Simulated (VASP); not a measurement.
# I in VASP: single point with PBE

Aim: the single point of I with PBE.

All numbers are computed with VASP 6.6.1; they aren't measurements. Logs are shortened: lines on timing, memory, paths and dates and some standing lists are left out, and cuts for length are marked.

## Step 1: The cell of the first run

The cell holds a sublattice, 1 atom: a = 4.362 Å, b = 4.362 Å, c = 4.362 Å, α = 60.00°, β = 60.00°, γ = 60.00°.

## Step 2: Single point, PBE

The input, INCAR:

```
ALGO = Normal
EDIFF = 1E-6
ENCUT = 400
GGA = PE
GGA_COMPAT = False
ISIF = 2
ISMEAR = 0
LASPH = True
LCHARG = False
LREAL = False
LWAVE = False
NBANDS = 10
NELM = 120
PREC = Accurate
SIGMA = 0.1
```

The input, KPOINTS:

```
k-points
0
Gamma
  8 8 8
```

The input, POSCAR:

```
I
1.0
    0.0000000000      3.0845000000      3.0845000000
    3.0845000000      0.0000000000      3.0845000000
    3.0845000000      3.0845000000      0.0000000000
I
1
Direct
    0.5000000000      0.5000000000      0.5000000000
```

Potentials or basis: VASP PAW PBE potentials, release 64 (I).

Started as:

```bash
cat potpaw_PBE.64/I/POTCAR > POTCAR
mpirun -np 1 vasp_std > vasp.out
```

OUTCAR:

```text
EDIFF = 1E-6
   ENCUT = 400
   GGA = PE
   ISIF = 2
   ISMEAR = 0
   LASPH = True
   LREAL = False
   NELM = 120
   PREC = Accurate

 ion  position               nearest neighbor table
   1  0.500  0.500  0.500-

  LATTYP: Found a face centered cubic cell.
 ALAT       =     6.1690000000

  Lattice vectors:

 A1 = (   0.0000000000,   3.0845000000,   3.0845000000)
 A2 = (   3.0845000000,   0.0000000000,   3.0845000000)
 A3 = (   3.0845000000,   3.0845000000,   0.0000000000)

Analysis of symmetry for initial positions (statically):
=====================================================================
 Subroutine PRICEL returns:
 Original cell was already a primitive cell.

 Routine SETGRP: Setting up the symmetry group for a
 face centered cubic supercell.

 Subroutine GETGRP returns: Found 48 space group operations
 (whereof 48 operations were pure point group operations)
 out of a pool of 48 trial point group operations.

The static configuration has the point symmetry O_h .

Analysis of symmetry for dynamics (positions and initial velocities):
=====================================================================
 Subroutine PRICEL returns:
 Original cell was already a primitive cell.

 Routine SETGRP: Setting up the symmetry group for a
 face centered cubic supercell.

 Subroutine GETGRP returns: Found 48 space group operations
 (whereof 48 operations were pure point group operations)
 out of a pool of 48 trial point group operations.

The dynamic configuration has the point symmetry O_h .

 Subroutine INISYM returns: Found 48 space group operations
 (whereof 48 operations are pure point group operations),
 and found     1 'primitive' translations

----------------------------------------------------------------------------------------

                                     Primitive cell

  volume of cell :      58.6927

  direct lattice vectors                    reciprocal lattice vectors
     0.000000000  3.084500000  3.084500000    -0.162100827  0.162100827  0.162100827
     3.084500000  0.000000000  3.084500000     0.162100827 -0.162100827  0.162100827
     3.084500000  3.084500000  0.000000000     0.162100827  0.162100827 -0.162100827

  length of vectors
     4.362141733  4.362141733  4.362141733     0.280766868  0.280766868  0.280766868

  position of ions in fractional coordinates (direct lattice)
     0.500000000  0.500000000  0.500000000

  ion indices of the primitive-cell ions
   primitive index   ion index
                 1           1

----------------------------------------------------------------------------------------

 KPOINTS: k-points

Automatic generation of k-mesh.
 Grid dimensions read from file:
 generate k-points for:    8    8    8

 Generating k-lattice:

  Cartesian coordinates                     Fractional coordinates (reciprocal lattice)
    -0.020262603  0.020262603  0.020262603     0.125000000  0.000000000  0.000000000
     0.020262603 -0.020262603  0.020262603     0.000000000  0.125000000  0.000000000
     0.020262603  0.020262603 -0.020262603     0.000000000  0.000000000  0.125000000

  Length of vectors
     0.035095858  0.035095858  0.035095858

  Shift w.r.t. Gamma in fractional coordinates (k-lattice)
     0.000000000  0.000000000  0.000000000

 Subroutine IBZKPT returns following result:
 ===========================================

 Found     29 irreducible k-points:

 Following reciprocal coordinates:
            Coordinates               Weight
  0.000000  0.000000  0.000000      1.000000
  0.125000  0.000000  0.000000      8.000000
  0.250000  0.000000  0.000000      8.000000
  0.375000  0.000000  0.000000      8.000000
  0.500000  0.000000  0.000000      4.000000
  0.125000  0.125000  0.000000      6.000000
[... 16 lines left out ...]
  0.500000  0.250000  0.125000     48.000000
 -0.375000  0.250000  0.125000     24.000000
 [... further k-points ...]
   k-points           NKPTS =     29   k-points in BZ     NKDIM =     29   number of bands    NBANDS=     10
   number of dos      NEDOS =    301   number of ions     NIONS =      1
   total plane-waves  NPLWV =  21952
   dimension x,y,z NGX =    28 NGY =   28 NGZ =   28
   dimension x,y,z NGXF=    56 NGYF=   56 NGZF=   56
   ions per type =               1
   NGX,Y,Z   is equivalent  to a cutoff of  10.67, 10.67, 10.67 a.u.
   NGXF,Y,Z  is equivalent  to a cutoff of  21.34, 21.34, 21.34 a.u.
 SYSTEM =  unknown system
   PREC   = accura    normal or accurate (medium, high low for compatibility)
   ISTART =      0    job   : 0-new  1-cont  2-samecut
   ICHARG =      2    charge: 1-file 2-atom 10-const
   ISPIN  =      1    spin polarized calculation?
   LNONCOLLINEAR =      F non collinear calculations
   LSORBIT =      F    spin-orbit coupling
   LASPH  =      T    aspherical Exc in radial PAW
   ENCUT  =  400.0 eV  29.40 Ry    5.42 a.u.   7.11  7.11  7.11*2*pi/ulx,y,z
   NELM   =    120;   NELMIN=  2; NELMDL= -5     # of ELM steps
   EDIFF  = 0.1E-05   stopping-criterion for ELM
   LREAL  =      F    real-space projection
   EDIFFG = 0.1E-04   stopping-criterion for IOM
   NSW    =      0    number of steps for IOM
   IBRION =     -1    ionic relax: 0-MD 1-quasi-New 2-CG
   NFREE  =      0    steps in history (QN), initial steepest desc. (CG)
   ISIF   =      2    stress and relaxation
   ISYM   =      2    0-nonsym 1-usesym 2-fastsym
   POTIM  = 0.5000    time-step for ionic-motion
   TEBEG  =    0.0;   TEEND  =   0.0 temperature during run
   PSTRESS=    0.0 pullay stress
   NELECT =       7.0000    total number of electrons
   NUPDOWN=      -1.0000    fix difference up-down
   EMIN   =  10.00;   EMAX   =-10.00  energy-range for DOS
   EFERMI =   0.00;   METHOD = LEGACY
   ISMEAR =     0;   SIGMA  =   0.10  broadening in eV -4-tet -1-fermi 0-gaus
   EFERMI_NEDOS =   21; number of points for ismear=-14 and -15
   IALGO  =     38    algorithm
   IMIX   =      4    mixing-type and parameters
     AMIX     =   0.40;   BMIX     =  1.00
     AMIX_MAG =   1.60;   BMIX_MAG =  1.00
  volume/ion in A,a.u.               =      58.69       396.08
  Fermi-wavevector in a.u.,A,eV,Ry     =   0.805835  1.522807  8.835214  0.649370
  Thomas-Fermi vector in A             =   1.914154
   LORBIT       =      0    0 simple, 1 ext, 2 COOP (PROOUT), +10 PAW based schemes
   GGA     = PE    functional components
   LHFCALC =     F    Hartree Fock is set to
   AEXX    =    0.0000 exact exchange contribution
   IVDW    =     0    specifies the selected vdW correction
   LEPSILON=     F    determine dielectric tensor
   LRPA    =     F    only Hartree local field effects (RPA)
 non-spin polarized calculation
 Gauss-broadening in eV      SIGMA  =   0.10
  energy-cutoff  :      400.00
  volume of cell :       58.69
 maximum number of plane-waves:      1090
   NGX = 15   NGY = 15   NGZ = 15

 number of electron       7.0000003 magnetization

 Free energy of the ion-electron system (eV)
  ---------------------------------------------------
  ext. energy  EPLUGINS =         0.00000000
  ---------------------------------------------------
  free energy    TOTEN  =        -0.67900073 eV

  energy without entropy =       -0.65600397  energy(sigma->0) =       -0.66750235

 E-fermi :  -0.5409     XC(G=0):  -6.8843

 val. band max:       -0.5463420030   @ k =   0.5000   0.1250   0.0000
 cond. band min:      -0.5407576359   @ k =   0.3750   0.1250   0.0000
 fundamental gap:      0.0055843672
 Fermi energy:        -0.5408532613

 k-point     1 :       0.0000    0.0000    0.0000
  band No.  band energies     occupation
      1     -11.8473      2.00000
      2      -0.2008      0.00000
      3      -0.2008      0.00000
      4      -0.2008      0.00000
      5       5.0279      0.00000
      6       9.0943      0.00000
      7       9.0943      0.00000
      8       9.0943      0.00000
      9      11.4177      0.00000
     10      11.4181      0.00000

 k-point     2 :       0.1250    0.0000    0.0000
  band No.  band energies     occupation
      1     -11.8003      2.00000
      2      -0.6222      1.74995
      3      -0.2420      0.00002
      4      -0.2420      0.00002
      5       5.5171      0.00000
      6       8.6560      0.00000
      7       9.2584      0.00000
      8       9.2584      0.00000
      9      10.9890      0.00000
     10      10.9890      0.00000

 k-point     3 :       0.2500    0.0000    0.0000
  band No.  band energies     occupation
      1     -11.6823      2.00000
      2      -1.4461      2.00000
      3      -0.3373      0.00400
      4      -0.3373      0.00400
      5       6.2150      0.00000
      6       8.5944      0.00000
      7       9.2689      0.00000
      8       9.2689      0.00000
      9      11.0457      0.00000
     10      11.0457      0.00000

 k-point     4 :       0.3750    0.0000    0.0000
  band No.  band energies     occupation
      1     -11.5571      2.00000
      2      -2.1234      2.00000
      3      -0.4276      0.10916
      4      -0.4276      0.10916
      5       6.2563      0.00000
      6       8.9239      0.00000
      7       8.9239      0.00000
      8       9.5031      0.00000
      9      11.6157      0.00000
     10      12.1937      0.00000

 k-point     5 :       0.5000    0.0000    0.0000
  band No.  band energies     occupation
      1     -11.5029      2.00000
      2      -2.3783      2.00000
      3      -0.4636      0.27479
      4      -0.4636      0.27479
      5       6.1853      0.00000
      6       8.7689      0.00000
      7       8.7689      0.00000
      8       9.9310      0.00000
      9      11.9268      0.00000
     10      13.3545      0.00000

 k-point     6 :       0.1250    0.1250    0.0000
  band No.  band energies     occupation
      1     -11.7847      2.00000
      2      -0.6134      1.69539
      3      -0.3290      0.00273
      4      -0.3290      0.00273
      5       5.6923      0.00000
      6       8.3305      0.00000
      7       9.4623      0.00000
      8       9.4623      0.00000
      9      10.1257      0.00000
     10      11.6060      0.00000

 k-point     7 :       0.2500    0.1250    0.0000
  band No.  band energies     occupation
      1     -11.6903      2.00000
      2      -1.2292      2.00000
      3      -0.4532      0.21488
      4      -0.4223      0.09373
      5       6.4026      0.00000
      6       7.9812      0.00000
      7       9.0580      0.00000
      8       9.7185      0.00000
      9      10.3553      0.00000
     10      11.7290      0.00000

 k-point     8 :       0.3750    0.1250    0.0000
  band No.  band energies     occupation
      1     -11.5665      2.00000
      2      -1.8994      2.00000
      3      -0.5704      1.32438
      4      -0.5408      0.99892
      5       6.6509      0.00000
      6       8.3156      0.00000
      7       8.7651      0.00000
      8       9.4618      0.00000
      9      11.5646      0.00000
     10      12.6357      0.00000

 k-point     9 :       0.5000    0.1250    0.0000
  band No.  band energies     occupation
      1     -11.4871      2.00000
      2      -2.2634      2.00000
      3      -0.7119      1.98443
      4      -0.5463      1.06187
      5       6.6061      0.00000
      6       8.0861      0.00000
      7       9.1472      0.00000
      8       9.8262      0.00000
      9      12.1591      0.00000
     10      13.2988      0.00000
[... 118 lines left out ...]
 k-point    19 :       0.5000    0.3750    0.0000
  band No.  band energies     occupation
      1     -11.4073      2.00000
      2      -2.0830      2.00000
      3      -1.1171      2.00000
      4      -0.9057      2.00000
      5       6.0185      0.00000
      6       6.8415      0.00000
      7      10.5655      0.00000
      8      11.7504      0.00000
      9      12.9123      0.00000
     10      13.7327      0.00000

 k-point    20 :      -0.3750    0.3750    0.0000
  band No.  band energies     occupation
      1     -11.3980      2.00000
      2      -1.9088      2.00000
      3      -1.5398      2.00000
      4      -0.8105      1.99986
      5       6.3660      0.00000
      6       7.6973      0.00000
      7       9.9217      0.00000
      8      10.9367      0.00000
      9      12.0325      0.00000
     10      12.6163      0.00000

 k-point    21 :       0.5000    0.5000    0.0000
  band No.  band energies     occupation
      1     -11.3899      2.00000
      2      -2.1941      2.00000
      3      -0.9733      2.00000
      4      -0.9733      2.00000
      5       5.6963      0.00000
      6       6.4671      0.00000
      7      11.5536      0.00000
      8      13.4248      0.00000
      9      13.5056      0.00000
     10      13.5057      0.00000

 k-point    22 :       0.3750    0.2500    0.1250
  band No.  band energies     occupation
      1     -11.5925      2.00000
      2      -1.6000      2.00000
      3      -0.7995      1.99975
      4      -0.4812      0.39878
      5       7.0205      0.00000
      6       7.7234      0.00000
      7       8.4526      0.00000
      8      10.2931      0.00000
      9      10.4369      0.00000
     10      12.7739      0.00000

 k-point    23 :       0.5000    0.2500    0.1250
  band No.  band energies     occupation
      1     -11.4901      2.00000
      2      -1.9625      2.00000
      3      -1.0497      2.00000
      4      -0.6071      1.65150
      5       7.2195      0.00000
      6       7.7732      0.00000
      7       8.5624      0.00000
      8       9.9860      0.00000
      9      11.6146      0.00000
     10      13.8521      0.00000

 k-point    24 :      -0.3750    0.2500    0.1250
  band No.  band energies     occupation
      1     -11.4461      2.00000
      2      -2.1161      2.00000
      3      -1.1249      2.00000
      4      -0.6748      1.94185
      5       7.2720      0.00000
      6       7.4853      0.00000
      7       9.4202      0.00000
      8       9.7374      0.00000
      9      12.0945      0.00000
     10      13.2802      0.00000

 [... further k-points ...]
[... 5 lines left out ...]
  --------------------------------------------------------------------------------------
  -------------------------------------------------------------------------------------
  Total       -0.9321161     -0.9321161     -0.9321161      0.0000000      0.0000000     -0.0000000
  in kB      -25.4446370    -25.4446370    -25.4446370      0.0000000      0.0000000     -0.0000000
  external PRESSURE =     -25.4446370 kB  Pullay stress =       0.0000000 kB

 VOLUME and BASIS-vectors are now :
 -----------------------------------------------------------------------------
  energy-cutoff  :      400.00
  volume of cell :       58.69
      direct lattice vectors                 reciprocal lattice vectors
     0.000000000  3.084500000  3.084500000    -0.162100827  0.162100827  0.162100827
     3.084500000  0.000000000  3.084500000     0.162100827 -0.162100827  0.162100827
     3.084500000  3.084500000  0.000000000     0.162100827  0.162100827 -0.162100827

 POSITION                                       TOTAL-FORCE (eV/Angst)
 -----------------------------------------------------------------------------------
      3.08450      3.08450      3.08450        -0.000000     -0.000000     -0.000000
 -----------------------------------------------------------------------------------
    total drift:                                0.000000      0.000000      0.000000

  FREE ENERGIE OF THE ION-ELECTRON SYSTEM (eV)
  ---------------------------------------------------
  free  energy   TOTEN  =        -0.6790007331 eV

  energy  without entropy=       -0.6560039671  energy(sigma->0) =       -0.66750235
```

It took 9.5 s on 1 thread of Intel Xeon 6455B, shared host; peak memory 0.15 GiB.

Results:

- Free energy: -0.6790 eV
- Pressure: -2.5 GPa

Levels at points of the mesh, in eV from the Fermi level:
```
           k point  band 2  band 3  band 4  band 5  band 6  band 7
(0.00, 0.00, 0.00)    0.34    0.34    0.34    5.57    9.64    9.64
(0.50, 0.00, 0.00)   -1.84    0.08    0.08    6.73    9.31    9.31
(0.50, 0.50, 0.00)   -1.65   -0.43   -0.43    6.24    7.01   12.09
```

Caveat: spin-orbit coupling is left out, which moves the levels of the heavy elements; an odd number of electrons without spin polarisation forces a metal; a magnetic or distorted state may lie lower.
